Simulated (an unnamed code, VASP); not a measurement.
# WS2 in VASP and in the unnamed code

File INCAR:

```
SYSTEM = WS2
ALGO = Normal ; DIPOL = 0.5 0.5 0.645
EDIFF = 1E-6 ; ENCUT = 400
GGA = PS ; GGA_COMPAT = .False.
IDIPOL = 3 ; ISIF = 2
ISMEAR = 0 ; IVDW = 13
LASPH = .True. ; LCHARG = .True.
LDIPOL = .True. ; LELF = .True.
LREAL = .False. ; LVACPOTAV = .True.
LVHAR = .True. ; LWAVE = .False.
NBANDS = 20 ; NELM = 120
NELMDL = -8 ; PREC = Accurate
SIGMA = 0.04
```

The input KPOINTS:

```
k-points
0
Gamma
  12 12 1
  0 0 0
```

Contents of POSCAR:

```
WS2
1.0
    3.1307379637      0.0000000000      0.0000000000
   -1.5653689818      2.7112986091      0.0000000000
    0.0000000000      0.0000000000     25.0152403945
S W
2 1
Direct
    0.6666666667      0.3333333333      0.5807981446
    0.6666666667      0.3333333333      0.7077820755
    0.0000000000      1.0000000000      0.6451845795
```

Input for the unnamed code:

```yaml
crystal:
  lattice:
    - [3.1307379637, 0.0, 0.0]
    - [-1.5653689818, 2.7112986091, 0.0]
    - [0.0, 0.0, 25.0152403945]
  atoms:
    - { symbol: S, position: [0.6666666667, 0.3333333333, 0.5807981446] }
    - { symbol: W, position: [0.0, 1.0, 0.6451845795] }
    - { symbol: S, position: [0.6666666667, 0.3333333333, 0.7077820755] }
basis:
  ecutwfc: 420
kpoints:
  mp_grid: { grid: [12, 12, 1] }
hamiltonian:
  xc: pbesol
  dispersion: d4
  pseudopotentials: { kind: paw, paw: { folder: soft_1 } }
scf:
  occupations: { method: gaussian, width: 0.04 }
  n_extra_bands: 7
  max_iter: 160
output:
  forces: true
  eigenvalues: true
  write_density: true
  write_potential: true
  elf: true
  volumetric_format: npy
efield:
  axis: 3
  dipole_correction: true
```

Alike in both runs: task single point; functional PBEsol; dispersion D4; k mesh 12 × 12 × 1; occupations gaussian, width 0.04 eV; no spin polarisation.

|  | VASP | unnamed code |
| --- | --- | --- |
| version | VASP 6.6.1 | unnamed code |
| potentials or method | VASP PAW PBE potentials, release 64 (S, W_sv), cutoff 400 eV | scalar-relativistic, plane waves, PAW |
| valence electrons in the cell | 26 | 26 |

VASP gave:

```
gap on the k mesh at the Fermi level (eV) : 1.92
least direct gap on the mesh (eV)         : 2.05
rms of the force components (eV/Å)        : 0.338
```

Question: What did the unnamed code give for the same quantities?

Answer: gap on the k mesh at the Fermi level (eV): 1.92; least direct gap on the mesh (eV): 2.05; rms of the force components (eV/Å): 0.341.

VASP's potentials were made for PBE, not for PBEsol, and the unnamed code warns of the same on its side. The unnamed code's warnings: xc potential rough in thin density.

Neither program's run includes spin-orbit coupling.

How long it took:

- unnamed code: 3.7 s of wall time on 2 threads of an Intel Xeon 6975P-C (Granite Rapids), started by `dft run input.yaml --threads 2 --pin off --max-ram 5120MiB --backend cpu --events-out ev --progress --plain --runs-dir out`.

Each time is that of a single run on a shared host, so it is rough. A run may also have computed things that aren't shown. The unnamed code was a development build. These times show the scale of the cost.
